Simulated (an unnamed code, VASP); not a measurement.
## CuCl: VASP beside the unnamed code

File POSCAR:

```
CuCl
1.0
    0.0000000000      2.6787561796      2.6787561796
    2.6787561796      0.0000000000      2.6787561796
    2.6787561796      2.6787561796      0.0000000000
Cu Cl
1 1
Direct
    0.0000000000      0.0000000000      0.0000000000
    0.2500000000      0.2500000000      0.2500000000
```

File INCAR.step1:

```
SYSTEM = CuCl
ALGO = Normal ; EDIFF = 1E-5
ENCUT = 520 ; GGA = PE
GGA_COMPAT = .False. ; ISIF = 2
ISMEAR = 0 ; LASPH = .True.
LCHARG = .False. ; LREAL = .False.
LWAVE = .True. ; NBANDS = 16
NELM = 120 ; PREC = Accurate
SIGMA = 0.01
```

The input INCAR.step2:

```
SYSTEM = CuCl
ALGO = Normal ; EDIFF = 1E-6
ENCUT = 520 ; GGA = PE
GGA_COMPAT = .False. ; HFSCREEN = 0.2079
ISIF = 2 ; ISMEAR = 0
ISTART = 1 ; LASPH = .True.
LCHARG = .False. ; LHFCALC = .True.
LREAL = .False. ; LWAVE = .False.
NBANDS = 16 ; NELM = 120
PREC = Accurate ; PRECFOCK = Normal
SIGMA = 0.01
```

KPOINTS

```
k-points
0
Gamma
  6 6 6
  0 0 0
```

Input for the unnamed code:

```yaml
crystal:
  lattice:
    - [0.0, 2.6787561796, 2.6787561796]
    - [2.6787561796, 0.0, 2.6787561796]
    - [2.6787561796, 2.6787561796, 0.0]
  atoms:
    - { symbol: Cu, position: [0.0, 0.0, 0.0] }
    - { symbol: Cl, position: [0.25, 0.25, 0.25] }
kpoints:
  mp_grid: { grid: [6, 6, 6] }
  band_path:
    path:
      - [0.0, 0.0, 0.0]
      - [-0.5, -0.5, 0.0]
      - [-0.375, -0.375, 0.25]
      - [-0.375, 0.0, 0.375]
      - [0.0, 0.0, 0.5]
      - [-0.5, -0.25, 0.25]
    npoints: 1
hamiltonian:
  xc: hse06
scf:
  occupations: { method: fixed }
  n_extra_bands: 4
output:
  forces: true
  stress: true
  eigenvalues: true
```

Alike in both runs: task single point; functional HSE06; k mesh 6 × 6 × 6; no spin polarisation.

```csv
,VASP,unnamed code
version,VASP 6.6.1,unnamed code
potentials or method,"VASP PAW PBE potentials, release 64 (Cu, Cl)","plane waves, PAW"
plane-wave cutoff (eV),520,420
occupations,"gaussian, width 0.01 eV",fixed
valence electrons in the cell,18,26
```

The unnamed code gave:

```
gap on the k mesh at the Fermi level (eV) : 2.41
pressure (GPa)                            : 2.6
```

Question: Which values does VASP return?

Answer: gap on the k mesh at the Fermi level (eV): 2.37; pressure (GPa): 2.3.

VASP's potentials hold 18 valence electrons a cell and the unnamed code's 26, so a difference there can come from the potentials and not from the codes. The unnamed code's warnings: stress exchange threshold loose, stress scf threshold loose.

How long it took:

- unnamed code: 19 s of wall time on 4 threads of an Arm Neoverse V2, started by `dft run input.yaml --threads 4 --pin off --max-ram 7372MiB --backend cpu --events-out ev --progress --plain --runs-dir out`.

Each time is that of a single run on a host shared with other jobs, which can slow it. A time includes anything else that the run computed. The unnamed code was a development build. These times show the scale of the cost.
